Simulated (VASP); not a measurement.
Input of a VASP 6.6.1 run:

Contents of POSCAR:

```
CdS
1.0
    4.1500000000      0.0000000000      0.0000000000
   -2.0750000000      3.5940050000      0.0000000000
    0.0000000000      0.0000000000      6.7370000000
Cd S
2 2
Direct
    0.3333333333      0.6666666667      0.0000000000
    0.6666666667      0.3333333333      0.5000000000
    0.3333333333      0.6666666667      0.3750000000
    0.6666666667      0.3333333333      0.8750000000
```

Contents of INCAR.step1:

```
SYSTEM = CdS
PREC = Accurate
ENCUT = 400
EDIFF = 1E-5
ISMEAR = -1
SIGMA = 0.02
LREAL = .FALSE.
LASPH = .TRUE.
NELM = 120
ALGO = Normal
ISIF = 2
LWAVE = .TRUE.
LCHARG = .FALSE.
NBANDS = 26
GGA = PE
GGA_COMPAT = .FALSE.
```

File INCAR.step2:

```
SYSTEM = CdS
PREC = Accurate
ENCUT = 400
EDIFF = 1E-6
ISMEAR = -1
SIGMA = 0.02
LREAL = .FALSE.
LASPH = .TRUE.
NELM = 120
ALGO = Normal
ISIF = 2
LWAVE = .FALSE.
LCHARG = .FALSE.
GGA = B3
LHFCALC = .TRUE.
AEXX = 0.2
AGGAX = 0.72
AGGAC = 0.81
ALDAC = 0.19
PRECFOCK = Normal
NBANDS = 26
ISTART = 1
GGA_COMPAT = .FALSE.
```

The input KPOINTS:

```
Automatic mesh
0
G
  3 3 2
  0 0 0
```

Potentials or basis: VASP PAW PBE potentials, release 64 (Cd, S).

Launch:

```bash
$ cat potpaw_PBE.64/Cd/POTCAR potpaw_PBE.64/S/POTCAR > POTCAR
$ cp INCAR.step1 INCAR
$ mpirun -np 1 vasp_std > vasp.out
$ cp INCAR.step2 INCAR
$ mpirun -np 1 vasp_std > vasp.out
```

Estimate the largest force.

0.026 eV/Å.

What does it give for the band gap on the k mesh?

2.58 eV.

Forces on the atoms (eV/Å):
```
Cd   0.000  0.000 -0.026
Cd   0.000  0.000 -0.026
S    0.000  0.000  0.026
S    0.000  0.000  0.026
```

Caveat: the k points lie up to 0.58 Å⁻¹ apart; the PAW data sets were made with another functional, which shifts forces and pressure a little.

Run time: the B3LYP single point behind this (4 atoms in its input) needed 5.8 min of wall time on one MPI rank of Intel Xeon 8481C. The host was shared with other jobs.
